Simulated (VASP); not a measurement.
# Ba2CuSbO6 (Fm-3m) in VASP: single point with PBE

Aim: the single point of Ba2CuSbO6 with PBE.

Program: VASP 6.6.1. These are calculated values, not measurements. Logs are shortened: lines on timing, memory, paths and dates and some standing lists are left out, and cuts for length are marked.

## Step 1: The cell of the first run

It takes space group Fm-3m (No. 225, cubic). Conventional cell: a = 8.355 Å, b = 8.355 Å, c = 8.355 Å, α = 90.00°, β = 90.00°, γ = 90.00°. Sb (site symmetry m-3m) has 6 O at 1.96 Å within 2.6 Å. Within 3.9 Å of Ba (site symmetry -43m) lie 12 O at 2.96 Å and 4 Sb at 3.62 Å and 4 Cu at 3.62 Å. O (site symmetry 4mm) has 1 Sb at 1.96 Å and 1 Cu at 2.21 Å within 2.6 Å. Within 2.9 Å of Cu (site symmetry m-3m) lie 6 O at 2.21 Å.

## Step 2: Single point, PBE

Contents of INCAR:

```
ALGO     = Normal         # electronic algorithm
EDIFF    = 1E-6           # SCF threshold, eV
ENCUT    = 600            # plane-wave cutoff, eV
GGA      = PE             # functional
GGA_COMPAT= False        
ISIF     = 2              # what is computed and relaxed
ISMEAR   = -1             # smearing method
LASPH    = True           # aspherical terms in the spheres
LCHARG   = False          # write CHGCAR
LREAL    = False          # projectors in reciprocal space
LWAVE    = False          # write WAVECAR
NBANDS   = 47             # bands
NELECT   = 71.0         
NELM     = 120            # most SCF steps
PREC     = Accurate       # precision mode
SIGMA    = 0.1            # smearing width, eV
```

Contents of KPOINTS:

```
k-points
0
Gamma
  7 7 7
```

Contents of POSCAR:

```
Ba2CuSbO6
1.0
    0.0000000000      4.1774410000      4.1774410000
    4.1774410000      0.0000000000      4.1774410000
    4.1774410000      4.1774410000      0.0000000000
Sb Ba O Cu
1 2 6 1
Direct
    0.0000000000      0.0000000000      0.0000000000
    0.2500000000      0.2500000000      0.2500000000
    0.7500000000      0.7500000000      0.7500000000
    0.7650000000      0.2350000000      0.2350000000
    0.2350000000      0.7650000000      0.2350000000
    0.2350000000      0.7650000000      0.7650000000
    0.7650000000      0.2350000000      0.7650000000
    0.2350000000      0.2350000000      0.7650000000
    0.7650000000      0.7650000000      0.2350000000
    0.5000000000      0.5000000000      0.5000000000
```

Potentials or basis: VASP PAW PBE potentials, release 64 (Sb, Ba_sv, O, Cu).

Run with:

```bash
> cat potpaw_PBE.64/Sb/POTCAR potpaw_PBE.64/Ba_sv/POTCAR potpaw_PBE.64/O/POTCAR potpaw_PBE.64/Cu/POTCAR > POTCAR
> mpirun -np 1 vasp_std > vasp.out
```

OUTCAR:

```text
EDIFF = 1E-6
   ENCUT = 600
   GGA = PE
   ISIF = 2
   ISMEAR = -1
   LASPH = True
   LREAL = False
   NELECT = 71.0
   NELM = 120
   PREC = Accurate

 ion  position               nearest neighbor table
   1  0.000  0.000  0.000-   4 1.96   5 1.96   6 1.96   7 1.96   8 1.96   9 1.96   3 3.62   3 3.62
                             2 3.62   3 3.62   3 3.62   2 3.62   2 3.62   2 3.62
   2  0.250  0.250  0.250-   9 2.96   9 2.96   8 2.96   8 2.96   6 2.96   7 2.96   6 2.96   7 2.96
                             4 2.96   4 2.96   5 2.96   5 2.96   1 3.62   1 3.62   1 3.62   1 3.62
   3  0.750  0.750  0.750-   9 2.96   9 2.96   8 2.96   8 2.96   5 2.96   7 2.96   4 2.96   7 2.96
                             6 2.96   5 2.96   6 2.96   4 2.96   1 3.62  10 3.62  10 3.62   1 3.62
   4  0.765  0.235  0.235-   1 1.96  10 2.21   3 2.96   2 2.96   3 2.96   2 2.96
   5  0.235  0.765  0.235-   1 1.96  10 2.21   3 2.96   2 2.96   3 2.96   2 2.96
   6  0.235  0.765  0.765-   1 1.96  10 2.21   3 2.96   3 2.96   2 2.96   2 2.96
   7  0.765  0.235  0.765-   1 1.96  10 2.21   3 2.96   3 2.96   2 2.96   2 2.96
   8  0.235  0.235  0.765-   1 1.96  10 2.21   3 2.96   2 2.96   3 2.96   2 2.96
   9  0.765  0.765  0.235-   1 1.96  10 2.21   3 2.96   3 2.96   2 2.96   2 2.96
  10  0.500  0.500  0.500-   4 2.21   5 2.21   6 2.21   7 2.21   8 2.21   9 2.21   2 3.62   2 3.62
                             2 3.62   3 3.62   2 3.62   3 3.62   3 3.62   3 3.62

  LATTYP: Found a face centered cubic cell.
 ALAT       =     8.3548820000

  Lattice vectors:

 A1 = (   0.0000000000,   4.1774410000,   4.1774410000)
 A2 = (   4.1774410000,   0.0000000000,   4.1774410000)
 A3 = (   4.1774410000,   4.1774410000,   0.0000000000)

Analysis of symmetry for initial positions (statically):
=====================================================================
 Subroutine PRICEL returns:
 Original cell was already a primitive cell.

 Routine SETGRP: Setting up the symmetry group for a
 face centered cubic supercell.

 Subroutine GETGRP returns: Found 48 space group operations
 (whereof 48 operations were pure point group operations)
 out of a pool of 48 trial point group operations.

The static configuration has the point symmetry O_h .

Analysis of symmetry for dynamics (positions and initial velocities):
=====================================================================
 Subroutine PRICEL returns:
 Original cell was already a primitive cell.

 Routine SETGRP: Setting up the symmetry group for a
 face centered cubic supercell.

[... 123 lines left out ...]
   POTIM  = 0.5000    time-step for ionic-motion
   TEBEG  =    0.0;   TEEND  =   0.0 temperature during run
   PSTRESS=    0.0 pullay stress
   NELECT =      71.0000    total number of electrons
   NUPDOWN=      -1.0000    fix difference up-down
   EMIN   =  10.00;   EMAX   =-10.00  energy-range for DOS
   EFERMI =   0.00;   METHOD = LEGACY
   ISMEAR =    -1;   SIGMA  =   0.10  broadening in eV -4-tet -1-fermi 0-gaus
   EFERMI_NEDOS =   21; number of points for ismear=-14 and -15
   IALGO  =     38    algorithm
   IMIX   =      4    mixing-type and parameters
     AMIX     =   0.40;   BMIX     =  1.00
     AMIX_MAG =   1.60;   BMIX_MAG =  1.00
  volume/ion in A,a.u.               =      14.58        98.39
  Fermi-wavevector in a.u.,A,eV,Ry     =   1.287975  2.433919 22.570412  1.658879
  Thomas-Fermi vector in A             =   2.419956
   LORBIT       =      0    0 simple, 1 ext, 2 COOP (PROOUT), +10 PAW based schemes
   GGA     = PE    functional components
   LHFCALC =     F    Hartree Fock is set to
   AEXX    =    0.0000 exact exchange contribution
   IVDW    =     0    specifies the selected vdW correction
   LEPSILON=     F    determine dielectric tensor
   LRPA    =     F    only Hartree local field effects (RPA)
 non-spin polarized calculation
  energy-cutoff  :      600.00
  volume of cell :      145.80
 maximum number of plane-waves:      4909
   NGX = 23   NGY = 23   NGZ = 23

 number of electron      70.9999968 magnetization

 Free energy of the ion-electron system (eV)
  ---------------------------------------------------
  ext. energy  EPLUGINS =         0.00000000
  ---------------------------------------------------
  free energy    TOTEN  =       -61.24732218 eV

  energy without entropy =      -60.84133347  energy(sigma->0) =      -61.04432783

 E-fermi :   2.5842     XC(G=0): -10.4719

 val. band max:        2.5710029230   @ k =  -0.4286   0.4286   0.0000
 cond. band min:       2.5845485917   @ k =   0.4286   0.2857   0.0000
 fundamental gap:      0.0135456687
 Fermi energy:         2.5842321111

 k-point     1 :       0.0000    0.0000    0.0000
  band No.  band energies     occupation
      1     -21.7348      2.00000
      2     -21.5801      2.00000
      3     -15.3450      2.00000
      4     -13.9232      2.00000
      5     -13.9232      2.00000
      6     -13.9232      2.00000
[... 989 lines left out ...]
     46      11.4755      0.00000
     47      11.7377      0.00000

------------------------ aborting loop because EDIFF is reached ----------------------------------------

  FORCE on cell =-STRESS in cart. coord.  units (eV):
  Direction    XX          YY          ZZ          XY          YZ          ZX
  --------------------------------------------------------------------------------------
  -------------------------------------------------------------------------------------
  Total       -7.2293174     -7.2293174     -7.2293174      0.0000000      0.0000000      0.0000000
  in kB      -79.4414028    -79.4414028    -79.4414028      0.0000000      0.0000000      0.0000000
  external PRESSURE =     -79.4414028 kB  Pullay stress =       0.0000000 kB

 VOLUME and BASIS-vectors are now :
 -----------------------------------------------------------------------------
  energy-cutoff  :      600.00
  volume of cell :      145.80
      direct lattice vectors                 reciprocal lattice vectors
     0.000000000  4.177441000  4.177441000    -0.119690500  0.119690500  0.119690500
     4.177441000  0.000000000  4.177441000     0.119690500 -0.119690500  0.119690500
     4.177441000  4.177441000  0.000000000     0.119690500  0.119690500 -0.119690500

 POSITION                                       TOTAL-FORCE (eV/Angst)
 -----------------------------------------------------------------------------------
      0.00000      0.00000      0.00000        -0.000000     -0.000000     -0.000000
      2.08872      2.08872      2.08872         0.000000      0.000000     -0.000000
      6.26616      6.26616      6.26616         0.000000      0.000000      0.000000
      1.96340      4.17744      4.17744         1.721191      0.000000      0.000000
      4.17744      1.96340      4.17744        -0.000000      1.721191      0.000000
      6.39148      4.17744      4.17744        -1.721191      0.000000      0.000000
      4.17744      6.39148      4.17744        -0.000000     -1.721191      0.000000
      4.17744      4.17744      1.96340        -0.000000      0.000000      1.721191
      4.17744      4.17744      6.39148        -0.000000      0.000000     -1.721191
      4.17744      4.17744      4.17744        -0.000000      0.000000      0.000000
 -----------------------------------------------------------------------------------
    total drift:                               -0.000000     -0.000000     -0.000000

  FREE ENERGIE OF THE ION-ELECTRON SYSTEM (eV)
  ---------------------------------------------------
  free  energy   TOTEN  =       -61.2473221799 eV

  energy  without entropy=      -60.8413334702  energy(sigma->0) =      -61.04432783
```

stdout:

```text
POSCAR found type information on POSCAR SbBaO Cu
 POSCAR found :  4 types and      10 ions
 scaLAPACK will be used
 LDA part: xc-table for (Slater+PW92), standard interpolation
 POSCAR, INCAR and KPOINTS ok, starting setup
 FFT: planning ... GRIDC
 FFT: planning ... GRID_SOFT
 FFT: planning ... GRID
 WAVECAR not read
 entering main loop
 the old and the new charge density differ
 old charge density:    72.00000 new   71.00000
    0.365E+01
```

It took 9.3 min on 1 thread of Intel Xeon 8481C, shared host; peak memory 0.42 GiB.

What came out:

```yaml
Free_energy: -61.2473 eV
Largest_force: 1.721 eV/Å
```

Forces in eV/Å, atoms in the order of the input:
```
Sb   0.000  0.000  0.000
Ba   0.000  0.000  0.000
Ba   0.000  0.000  0.000
O    1.721  0.000  0.000
O    0.000  1.721  0.000
O   -1.721  0.000  0.000
O    0.000 -1.721  0.000
O    0.000  0.000  1.721
O    0.000  0.000 -1.721
Cu   0.000  0.000  0.000
```

Levels at points of the mesh, in eV from the Fermi level:
```
           k point  band 32  band 33  band 34  band 35  band 36  band 37  band 38  band 39  band 40  band 41
(0.00, 0.00, 0.00)    -0.44     0.11     0.11     0.11     0.39     0.39     2.65     5.71     5.71     6.22
```

Caveat: the cell carries a net charge on a neutralising background, which shifts energy and pressure; the cell is charged against a uniform background, so pressure and absolute levels hang on convention; spin-orbit coupling is left out, which moves the levels of the heavy elements; an odd number of electrons without spin polarisation forces a metal; a magnetic or distorted state may lie lower; semilocal functionals often make such compounds metallic where correlation or magnetic order opens a gap, which also shifts bond lengths.
